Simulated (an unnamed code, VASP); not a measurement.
# CuH3 in VASP and in the unnamed code

```
CELL_PARAMETERS angstrom
2.79939 0.00000 0.00000
0.00000 2.79939 0.00000
0.00000 0.00000 2.72142
ATOMIC_POSITIONS crystal
Cu 0.00000 0.00000 0.00000
H 0.00000 0.50000 0.50000
H 0.50000 0.00000 0.50000
H 0.50000 0.50000 0.00000
```

Alike in both runs: functional PBE; k mesh 6 × 6 × 6; occupations gaussian, width 0.1 eV; no spin polarisation.

The unnamed code relaxed the structure, and its values are those at the end. VASP's run is a single point on that final structure, the one shown.

|  | VASP | unnamed code |
| --- | --- | --- |
| version | VASP 6.6.1 | unnamed code |
| potentials or method | VASP PAW PBE potentials, release 64 (Cu, H) | scalar-relativistic, plane waves, PAW |
| plane-wave cutoff (eV) | 520 | 420 |
| valence electrons in the cell | 14 | 22 |

The unnamed code gave:

- gap on the k mesh at the Fermi level (eV): none
- pressure (GPa): 0.0

Question: Estimate VASP's values.

Answer: gap on the k mesh at the Fermi level (eV): none; pressure (GPa): -0.6.

A gap of «none» marks a metal or a gap that the smearing closes. The functional is the same, so the differences come from potentials, cutoffs and numerics. VASP's potentials hold 14 valence electrons a cell and the unnamed code's 22, so a difference there can come from the potentials and not from the codes.

The k mesh is coarse, so the values compare programs but aren't converged.

How long it took:

- unnamed code: 9.5 s of wall time on 1 thread of an Arm Neoverse V2, started by `dft run input.yaml --threads 1 --pin off --max-ram 2560MiB --backend cpu --events-out ev --progress --plain --runs-dir out`.

Each run was timed once on a host shared with other jobs, which can slow it. The unnamed code's time covers its whole relaxation, of 9 steps. The unnamed code was a development build.
